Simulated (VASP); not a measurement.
# Sr2YReO6: single point with r2SCAN

Sr2YReO6, a slab with vacuum:

```
CELL_PARAMETERS angstrom
-5.84452 0.00000 0.00000
-2.91498 5.05314 0.00000
0.00000 0.00000 -15.88393
ATOMIC_POSITIONS crystal
Re 0.01524 0.95272 0.95499
O 0.64921 0.13997 0.86923
O 0.10860 0.64675 0.88643
O 0.96157 0.40668 0.72912
O 0.46949 0.94532 0.74216
O 0.45928 0.49435 0.76347
O 0.14710 0.10354 0.88430
Y 0.28710 0.31457 0.81411
Sr 0.61251 0.66642 0.89409
Sr 0.98894 0.92865 0.72594
```

```
Program             : VASP 6.6.1
Task                : single point
Functional          : r2SCAN
Potentials or basis : VASP PAW PBE potentials, release 64 (Re, O, Y_sv, Sr_sv)
Cutoff              : 520 eV
k mesh              : 4 × 4 × 1, shifted
Occupations         : gaussian, width 0.0475 eV
Spin                : no spin polarisation
```

```json
{"Largest force": "6.450 eV/Å", "Band gap on the k mesh": "zero (bands 37 and 38 overlap by 0.01 eV)", "Valence electrons inside the program's atomic spheres": "Re 5.71; O 4.94, 5.03, 4.85, 4.86, 4.96, 5.04; Y 11.00; Sr 8.01, 7.96"}
```

Forces in eV/Å, atoms in the order of the input:
```
Re   1.315  0.295  5.565
O   -3.949 -2.832 -4.240
O    0.838  3.948 -4.326
O    0.231 -0.091 -0.273
O    0.171 -0.410 -0.054
O   -2.222  2.283  1.031
O    2.274 -1.364 -3.929
Y    1.457 -1.954  3.702
Sr   0.074 -0.642  2.913
Sr  -0.190  0.768 -0.388
```

Levels at points of the mesh, in eV from the Fermi level:
```csv
k point,band 34,band 35,band 36,band 37,band 38,band 39,band 40,band 41
"(0.12, 0.00, 0.00)",-0.45,-0.30,-0.24,-0.10,0.06,0.12,0.60,1.29
```

Run time: 20 min on 1 thread of Intel(R) Xeon(R) 6975P-C (Granite Rapids), with other jobs on the host, peak memory 0.8 GiB.

Caveat: the PAW data sets were made with another functional, which shifts forces and pressure a little; spin-orbit coupling is left out, which moves the levels of the heavy elements.
